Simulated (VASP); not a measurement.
Ru:

```
CELL_PARAMETERS angstrom
-1.50986 1.50986 1.50986
1.50986 -1.50986 1.50986
1.50986 1.50986 -1.50986
ATOMIC_POSITIONS crystal
Ru 0.00000 0.00000 0.00000
```

This isn't the form of Ru at room conditions, which is hcp.

- Program: VASP 6.6.1
- Task: relaxation of cell and atoms
- Functional: PBE
- Potentials or basis: VASP PAW PBE potentials, release 64 (Ru_pv)
- Cutoff: 500 eV
- k mesh: 20 × 20 × 20
- Occupations: fermi-dirac, width 0.05 eV
- Spin: no spin polarisation

At the start: pressure 10.1 GPa; volume 13.77 Å³/atom.

Task: Where does the relaxation end?

Result: Over 16 steps the energy falls by 14.1 meV/atom and the volume is 14.23 Å³/atom (+3.4 %); space group Im-3m (No. 229, to 0.1 Å) before and after.

The path:
```csv
step,energy change (eV),largest force (eV/Å),pressure (GPa),volume (Å³)
1,0.0000,0.0000,10.10,13.77
2,0.0784,0.0000,-20.26,15.57
3,-0.0141,0.0000,-0.27,14.25
4,-0.0141,0.0000,-0.07,14.24
5,-0.0141,0.0000,0.12,14.23
6,-0.0141,0.0000,0.12,14.23
7,-0.0141,0.0000,0.10,14.23
8,-0.0141,0.0000,0.10,14.23
9,-0.0141,0.0000,0.10,14.23
10,-0.0141,0.0000,0.10,14.23
11,-0.0141,0.0000,0.10,14.23
12,-0.0141,0.0000,0.10,14.23
13,-0.0141,0.0000,0.09,14.23
14,-0.0141,0.0000,0.08,14.23
15,-0.0141,0.0000,0.06,14.23
16,-0.0141,0.0000,0.02,14.23
```

Final structure:
```yaml
crystal:
  lattice:
    - [-1.52662, 1.52662, 1.52662]
    - [1.52662, -1.52662, 1.52662]
    - [1.52662, 1.52662, -1.52662]
  atoms:
    - { symbol: Ru, position: [0.00000, 0.00000, 0.00000] }
```

The PBE cell relaxation behind this needed 4.1 min of wall time on one MPI rank of Intel Xeon 8481C. The command was `mpirun -np 1 vasp_std > vasp.out`. The host was shared with other jobs.
